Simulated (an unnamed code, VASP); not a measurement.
**Sb in VASP and in the unnamed code**

```
Sb
1.0
     4.32188    0.00000    0.00000
    -2.16094    3.74285    0.00000
     0.00000    0.00000   22.38239
Sb
12
Direct
  0.66667 0.33333 0.91778
  0.33333 0.66667 0.41778
  0.33333 0.66667 0.08222
  0.66667 0.33333 0.58222
  0.00000 0.00000 0.25000
  0.00000 0.00000 0.75000
  0.66667 0.33333 0.33627
  0.33333 0.66667 0.83627
  0.33333 0.66667 0.66373
  0.66667 0.33333 0.16373
  0.00000 0.00000 0.00000
  0.00000 0.00000 0.50000
```

Alike in both runs: functional PBE; k mesh 12 × 12 × 2; occupations gaussian, width 0.1 eV; no spin polarisation.

The unnamed code relaxed the structure, and its values are those at the end. VASP's run is a single point on that final structure, the one shown.

|  | VASP | unnamed code |
| --- | --- | --- |
| version | VASP 6.6.1 | unnamed code |
| potentials or method | VASP PAW PBE potentials, release 64 (Sb), cutoff 520 eV | scalar-relativistic, plane waves, PAW |
| valence electrons in the cell | 60 | 180 |

```tsv
	VASP	unnamed code	unnamed code less VASP
gap on the k mesh at the Fermi level (eV)	none	none	-
pressure (GPa)	0.0	0.0	+0.03
rms of the force components (eV/Å)	0.003	0.002	-0.0008
```

A gap of «none» marks a metal or a gap that the smearing closes. VASP's potentials hold 60 valence electrons a cell and the unnamed code's 180, so a difference there can come from the potentials and not from the codes.

Spin-orbit coupling is off throughout.

Cost of the runs:

- unnamed code: 7.6 min of wall time on 1 thread of an Arm Neoverse V1, started by `dft run input.yaml --threads 1 --pin off --max-ram 2560MiB --backend cpu --events-out ev --progress --plain --runs-dir out`.

Each run was timed once on a host shared with other jobs, which can slow it. The unnamed code's time covers its whole relaxation, of 4 steps. The unnamed code was a development build. These times show the scale of the cost.
